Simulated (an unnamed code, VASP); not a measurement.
# TiAl3: VASP beside the unnamed code

```
Al Ti
1.0
     3.95910    0.00000    0.00000
     0.00000    4.03150    0.00000
     0.00000    0.00000   25.62720
Al Ti
6 2
Cartesian
  1.9795 0.0000 8.5000
  0.0000 2.0158 8.5000
  1.9795 2.0158 10.6286
  0.0000 2.0158 12.4741
  0.0000 0.0000 14.5561
  1.9795 2.0158 14.5327
  0.0000 0.0000 10.3021
  1.9795 0.0000 12.6122
```

Alike in both runs: task single point; functional PBE; k mesh 7 × 7 × 1; occupations gaussian, width 0.1 eV; no spin polarisation.

|  | VASP | unnamed code |
| --- | --- | --- |
| version | VASP 6.6.1 | unnamed code |
| potentials or method | VASP PAW PBE potentials, release 64 (Al, Ti_sv), cutoff 400 eV | scalar-relativistic, plane waves, PAW |
| valence electrons in the cell | 42 | 42 |

The unnamed code gave:

* gap on the k mesh at the Fermi level (eV): none
* rms of the force components (eV/Å): 0.194
* work function, face that differs most (eV): 4.32

Problem. What did VASP give for the same quantities?

Solution. gap on the k mesh at the Fermi level (eV): none; rms of the force components (eV/Å): 0.195; work function, face that differs most (eV): 4.33.

A gap of «none» marks a metal or a gap that the smearing closes.

Run times:

|  | VASP | unnamed code |
| --- | --- | --- |
| wall time | not given | 32 s |
| run on | 1 core | 1 thread |
| processor | AMD EPYC 7R13 (Zen 3) | Arm Neoverse N1 |
| launch command | `mpirun -np 1 vasp_std > vasp.out` | `dft run input.yaml --threads 1 --pin off --max-ram 2211MiB --backend cpu --events-out ev --progress --plain --runs-dir out` |

Each run was timed once on a host shared with other jobs, which can slow it. A time includes anything else that the run computed. The unnamed code was a development build.
